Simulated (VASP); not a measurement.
Here is a VASP 6.6.1 calculation.

File POSCAR:

```
BeCdO2
1.0
    2.9825476747      0.0000000000      0.0000000000
    0.0000000000      2.9825476747      0.0000000000
    0.0000000000      0.0000000000      4.8164429274
Be O Cd
1 2 1
Direct
    0.0000000000      0.0000000000      0.0000000000
    0.0000000000      0.5000000000      0.1730311153
    0.5000000000      0.0000000000      0.8269688847
    0.5000000000      0.5000000000      0.5000000000
```

INCAR.step1

```
PREC = Accurate ; ENCUT = 660
ISMEAR = 0 ; SIGMA = 0.01
LREAL = F ; LASPH = T
NELM = 120 ; NBANDS = 21
GGA = PE ; ALGO = Normal
EDIFF = 1E-5 ; LWAVE = T
LCHARG = F ; GGA_COMPAT = F
```

Contents of INCAR.step2:

```
PREC = Accurate ; ENCUT = 660
EDIFF = 1E-6 ; ISMEAR = 0
SIGMA = 0.01 ; LREAL = F
LASPH = T ; NELM = 120
ALGO = Normal ; ISIF = 2
LWAVE = F ; LCHARG = F
METAGGA = R2SCAN ; LMIXTAU = T
NBANDS = 21 ; ISTART = 1
GGA_COMPAT = F
```

KPOINTS

```
regular mesh
0
Gamma
  8 8 4
```

Potentials or basis: VASP PAW PBE potentials, release 64 (Be, O, Cd).

The run is started by

```bash
$ cat potpaw_PBE.64/Be/POTCAR potpaw_PBE.64/O/POTCAR potpaw_PBE.64/Cd/POTCAR > POTCAR
$ cp INCAR.step1 INCAR
$ mpirun -np 1 vasp_std > vasp.out
$ cp INCAR.step2 INCAR
$ mpirun -np 1 vasp_std > vasp.out
```

**Question.** What does it give for the band gap on the k mesh?

**Answer.** 1.43 eV.

**Question.** Estimate the pressure.

**Answer.** 1.5 GPa.

Forces on the atoms (eV/Å):
```
Be   0.000  0.000  0.000
O    0.000  0.000 -0.131
O    0.000  0.000  0.131
Cd   0.000  0.000  0.000
```

Caveat: the PAW data sets were made with another functional, which shifts forces and pressure a little.

Cost: the r2SCAN single point behind this (4 atoms in its input) needed 2.7 min on one MPI rank of Intel Xeon 8481C. The host was shared with other jobs.
